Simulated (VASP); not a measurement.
# LiCu (P4/mmm) in VASP: a series of runs

LiCu is run at these levels: PBE; tasks: single point.

Everything below comes from runs of VASP 6.6.1. Logs are shortened: lines on timing, memory, paths and dates and some standing lists are left out, and cuts for length are marked.

### Step 1. The cell of the first run

It takes space group P4/mmm (No. 123, tetragonal). Conventional cell: a = 2.536 Å, b = 2.536 Å, c = 3.769 Å, α = 90.00°, β = 90.00°, γ = 90.00°. Li (site symmetry 4/mmm) has 4 Li at 2.54 Å and 8 Cu at 2.60 Å within 3.3 Å. Cu (site symmetry 4/mmm) has 4 Cu at 2.54 Å and 8 Li at 2.60 Å within 3.3 Å.

### Step 2. Single point, PBE (12.12 Å³/atom)

Input file INCAR:

```
PREC = Accurate ; ENCUT = 880
EDIFF = 1E-6 ; ISMEAR = 0
SIGMA = 0.1 ; LREAL = F
LASPH = T ; NELM = 120
ALGO = Normal ; ISIF = 2
LWAVE = F ; LCHARG = T
GGA = PE ; LELF = T
LVHAR = T ; NBANDS = 18
GGA_COMPAT = F
```

Input file KPOINTS:

```
Automatic mesh
0
Gamma
  20 20 16
```

Input file POSCAR:

```
LiCu
1.0
    2.5364557035      0.0000000000      0.0000000000
    0.0000000000      2.5364557035      0.0000000000
    0.0000000000      0.0000000000      3.7690665032
Li Cu
1 1
Direct
    0.5000000000      0.5000000000      0.5000000000
    0.0000000000      0.0000000000      0.0000000000
```

Potentials or basis: VASP PAW PBE potentials, release 64 (Li_sv, Cu_sv_GW).

Launch:

```sh
$ cat potpaw_PBE.64/Li_sv/POTCAR potpaw_PBE.64/Cu_sv_GW/POTCAR > POTCAR
$ mpirun -np 1 vasp_std > vasp.out
```

OUTCAR:

```text
PREC = Accurate
   ENCUT = 880
   EDIFF = 1E-6
   ISMEAR = 0
   LREAL = F
   LASPH = T
   NELM = 120
   ISIF = 2
   GGA = PE

 ion  position               nearest neighbor table
   1  0.500  0.500  0.500-   2 2.60   2 2.60   2 2.60   2 2.60   2 2.60   2 2.60   2 2.60   2 2.60

   2  0.000  0.000  0.000-   1 2.60   1 2.60   1 2.60   1 2.60   1 2.60   1 2.60   1 2.60   1 2.60

  LATTYP: Found a simple tetragonal cell.
 ALAT       =     2.5364557035
 C/A-ratio  =     1.4859579444

  Lattice vectors:

 A1 = (   2.5364557035,   0.0000000000,   0.0000000000)
 A2 = (   0.0000000000,   2.5364557035,   0.0000000000)
 A3 = (   0.0000000000,   0.0000000000,   3.7690665032)

Analysis of symmetry for initial positions (statically):
=====================================================================
 Subroutine PRICEL returns:
 Original cell was already a primitive cell.

 Routine SETGRP: Setting up the symmetry group for a
 simple tetragonal supercell.

 Subroutine GETGRP returns: Found 16 space group operations
 (whereof 16 operations were pure point group operations)
 out of a pool of 16 trial point group operations.

The static configuration has the point symmetry D_4h.

Analysis of symmetry for dynamics (positions and initial velocities):
=====================================================================
 Subroutine PRICEL returns:
 Original cell was already a primitive cell.

 Routine SETGRP: Setting up the symmetry group for a
 simple tetragonal supercell.

 Subroutine GETGRP returns: Found 16 space group operations
 (whereof 16 operations were pure point group operations)
 out of a pool of 16 trial point group operations.

The dynamic configuration has the point symmetry D_4h.

 Subroutine INISYM returns: Found 16 space group operations
 (whereof 16 operations are pure point group operations),
 and found     1 'primitive' translations

----------------------------------------------------------------------------------------

                                     Primitive cell

  volume of cell :      24.2487

  direct lattice vectors                    reciprocal lattice vectors
     2.536455704  0.000000000  0.000000000     0.394250922  0.000000000  0.000000000
     0.000000000  2.536455704  0.000000000     0.000000000  0.394250922  0.000000000
     0.000000000  0.000000000  3.769066503     0.000000000  0.000000000  0.265317685

  length of vectors
     2.536455704  2.536455704  3.769066503     0.394250922  0.394250922  0.265317685

  position of ions in fractional coordinates (direct lattice)
     0.500000000  0.500000000  0.500000000
     0.000000000  0.000000000  0.000000000

  ion indices of the primitive-cell ions
   primitive index   ion index
                 1           1
                 2           2

----------------------------------------------------------------------------------------

 KPOINTS: Automatic mesh

Automatic generation of k-mesh.
 Grid dimensions read from file:
 generate k-points for:   20   20   16

 Generating k-lattice:

  Cartesian coordinates                     Fractional coordinates (reciprocal lattice)
     0.019712546  0.000000000  0.000000000     0.050000000  0.000000000  0.000000000
     0.000000000  0.019712546  0.000000000     0.000000000  0.050000000  0.000000000
     0.000000000  0.000000000  0.016582355     0.000000000  0.000000000  0.062500000

  Length of vectors
     0.019712546  0.019712546  0.016582355

  Shift w.r.t. Gamma in fractional coordinates (k-lattice)
     0.000000000  0.000000000  0.000000000

 Subroutine IBZKPT returns following result:
 ===========================================

 Found    594 irreducible k-points:

 Following reciprocal coordinates:
            Coordinates               Weight
  0.000000  0.000000  0.000000      1.000000
  0.050000  0.000000  0.000000      4.000000
  0.100000  0.000000  0.000000      4.000000
  0.150000  0.000000  0.000000      4.000000
  0.200000  0.000000  0.000000      4.000000
  0.250000  0.000000  0.000000      4.000000
[... 16 lines left out ...]
  0.150000  0.100000  0.000000      8.000000
  0.200000  0.100000  0.000000      8.000000
 [... further k-points ...]
   k-points           NKPTS =    594   k-points in BZ     NKDIM =    594   number of bands    NBANDS=     18
   number of dos      NEDOS =    301   number of ions     NIONS =      2
   total plane-waves  NPLWV =  28224
   dimension x,y,z NGX =    28 NGY =   28 NGZ =   36
   dimension x,y,z NGXF=    56 NGYF=   56 NGZF=   72
   ions per type =               1   1
   NGX,Y,Z   is equivalent  to a cutoff of  18.35, 18.35, 15.88 a.u.
   NGXF,Y,Z  is equivalent  to a cutoff of  36.70, 36.70, 31.76 a.u.
 SYSTEM =  unknown system
   PREC   = accura    normal or accurate (medium, high low for compatibility)
   ISTART =      0    job   : 0-new  1-cont  2-samecut
   ICHARG =      2    charge: 1-file 2-atom 10-const
   ISPIN  =      1    spin polarized calculation?
   LNONCOLLINEAR =      F non collinear calculations
   LSORBIT =      F    spin-orbit coupling
   LASPH  =      T    aspherical Exc in radial PAW
   ENCUT  =  880.0 eV  64.68 Ry    8.04 a.u.   6.14  6.14  9.12*2*pi/ulx,y,z
   NELM   =    120;   NELMIN=  2; NELMDL= -5     # of ELM steps
   EDIFF  = 0.1E-05   stopping-criterion for ELM
   LREAL  =      F    real-space projection
   EDIFFG = 0.1E-04   stopping-criterion for IOM
   NSW    =      0    number of steps for IOM
   IBRION =     -1    ionic relax: 0-MD 1-quasi-New 2-CG
   NFREE  =      0    steps in history (QN), initial steepest desc. (CG)
   ISIF   =      2    stress and relaxation
   ISYM   =      2    0-nonsym 1-usesym 2-fastsym
   POTIM  = 0.5000    time-step for ionic-motion
   TEBEG  =    0.0;   TEEND  =   0.0 temperature during run
   PSTRESS=    0.0 pullay stress
   NELECT =      22.0000    total number of electrons
   NUPDOWN=      -1.0000    fix difference up-down
   EMIN   =  10.00;   EMAX   =-10.00  energy-range for DOS
   EFERMI =   0.00;   METHOD = LEGACY
   ISMEAR =     0;   SIGMA  =   0.10  broadening in eV -4-tet -1-fermi 0-gaus
   EFERMI_NEDOS =   21; number of points for ismear=-14 and -15
   IALGO  =     38    algorithm
   IMIX   =      4    mixing-type and parameters
     AMIX     =   0.40;   BMIX     =  1.00
     AMIX_MAG =   1.60;   BMIX_MAG =  1.00
  volume/ion in A,a.u.               =      12.12        81.82
  Fermi-wavevector in a.u.,A,eV,Ry     =   1.584843  2.994919 34.174129  2.511728
  Thomas-Fermi vector in A             =   2.684399
   LORBIT       =      0    0 simple, 1 ext, 2 COOP (PROOUT), +10 PAW based schemes
   GGA     = PE    functional components
   LHFCALC =     F    Hartree Fock is set to
   AEXX    =    0.0000 exact exchange contribution
   IVDW    =     0    specifies the selected vdW correction
   LEPSILON=     F    determine dielectric tensor
   LRPA    =     F    only Hartree local field effects (RPA)
 non-spin polarized calculation
 Gauss-broadening in eV      SIGMA  =   0.10
  energy-cutoff  :      880.00
  volume of cell :       24.25
 maximum number of plane-waves:      1468
 NGX is ok and might be reduce to    28

 number of electron      21.9999992 magnetization

 Free energy of the ion-electron system (eV)
  ---------------------------------------------------
  ext. energy  EPLUGINS =         0.00000000
  ---------------------------------------------------
  free energy    TOTEN  =        -5.73240057 eV

  energy without entropy =       -5.72855565  energy(sigma->0) =       -5.73047811

 E-fermi :   4.7055     XC(G=0): -10.8330

 val. band max:        4.6981528590   @ k =   0.3000   0.1000   0.3750
 cond. band min:       4.7074576701   @ k =   0.2500   0.0000   0.3125
 fundamental gap:      0.0093048111
 Fermi energy:         4.7054715977

 k-point     1 :       0.0000    0.0000    0.0000
  band No.  band energies     occupation
      1    -107.9018      2.00000
      2     -65.3015      2.00000
      3     -65.2227      2.00000
      4     -65.2227      2.00000
      5     -40.7889      2.00000
      6      -2.3058      2.00000
[... 10 lines left out ...]
     17      27.3243      0.00000
     18      27.8186      0.00000

 k-point     2 :       0.0500    0.0000    0.0000
  band No.  band energies     occupation
      1    -107.9017      2.00000
      2     -65.3014      2.00000
      3     -65.2242      2.00000
      4     -65.2226      2.00000
      5     -40.7877      2.00000
      6      -2.2509      2.00000
[... 10 lines left out ...]
     17      26.4943      0.00000
     18      27.0407      0.00000

 k-point     3 :       0.1000    0.0000    0.0000
  band No.  band energies     occupation
      1    -107.9013      2.00000
      2     -65.3011      2.00000
      3     -65.2286      2.00000
      4     -65.2223      2.00000
      5     -40.7843      2.00000
      6      -2.0880      2.00000
[... 10 lines left out ...]
     17      25.2622      0.00000
     18      25.3143      0.00000

 k-point     4 :       0.1500    0.0000    0.0000
  band No.  band energies     occupation
      1    -107.9007      2.00000
      2     -65.3004      2.00000
      3     -65.2353      2.00000
      4     -65.2217      2.00000
      5     -40.7789      2.00000
      6      -1.8230      2.00000
[... 375 lines left out ...]
      4     -65.2280      2.00000
      5     -40.7797      2.00000
      6      -1.8700      2.00000
[... 10 lines left out ...]
     17      24.9398      0.00000
     18      25.4624      0.00000

 k-point    23 :       0.1500    0.1000    0.0000
  band No.  band energies     occupation
      1    -107.9002      2.00000
      2     -65.2999      2.00000
      3     -65.2348      2.00000
      4     -65.2275      2.00000
      5     -40.7744      2.00000
      6      -1.6048      2.00000
[... 10 lines left out ...]
     17      23.9055      0.00000
     18      25.6691      0.00000

 k-point    24 :       0.2000    0.1000    0.0000
  band No.  band energies     occupation
      1    -107.8995      2.00000
      2     -65.2992      2.00000
      3     -65.2433      2.00000
      4     -65.2268      2.00000
      5     -40.7677      2.00000
      6      -1.2492      2.00000
[... 10 lines left out ...]
     17      22.6022      0.00000
     18      25.8227      0.00000

 [... further k-points ...]
[... 5 lines left out ...]
  --------------------------------------------------------------------------------------
  -------------------------------------------------------------------------------------
  Total        0.5226509      0.5226509      0.5138449      0.0000000      0.0000000     -0.0000000
  in kB       34.5329678     34.5329678     33.9511342      0.0000000      0.0000000     -0.0000000
  external PRESSURE =      34.3390233 kB  Pullay stress =       0.0000000 kB

 VOLUME and BASIS-vectors are now :
 -----------------------------------------------------------------------------
  energy-cutoff  :      880.00
  volume of cell :       24.25
      direct lattice vectors                 reciprocal lattice vectors
     2.536455704  0.000000000  0.000000000     0.394250922  0.000000000  0.000000000
     0.000000000  2.536455704  0.000000000     0.000000000  0.394250922  0.000000000
     0.000000000  0.000000000  3.769066503     0.000000000  0.000000000  0.265317685

 POSITION                                       TOTAL-FORCE (eV/Angst)
 -----------------------------------------------------------------------------------
      1.26823      1.26823      1.88453         0.000000      0.000000      0.000000
      0.00000      0.00000      0.00000         0.000000      0.000000      0.000000
 -----------------------------------------------------------------------------------
    total drift:                               -0.000000      0.000000     -0.000000

  FREE ENERGIE OF THE ION-ELECTRON SYSTEM (eV)
  ---------------------------------------------------
  free  energy   TOTEN  =        -5.7324005695 eV

  energy  without entropy=       -5.7285556481  energy(sigma->0) =       -5.73047811
```

Run time: 5.7 min. Hardware: 1 thread of Intel Xeon Platinum 8488C (Sapphire Rapids), shared host; peak memory 0.74 GiB.

Results:

| Quantity | Value |
| --- | --- |
| Free energy | -5.7324 eV |
| Pressure | 3.4 GPa |
| Band gap on the k mesh | zero (bands 11 and 12 overlap by 6.88 eV) |

Caveat: the cell stands under pressure.

(Continued in part 2 of 2.)
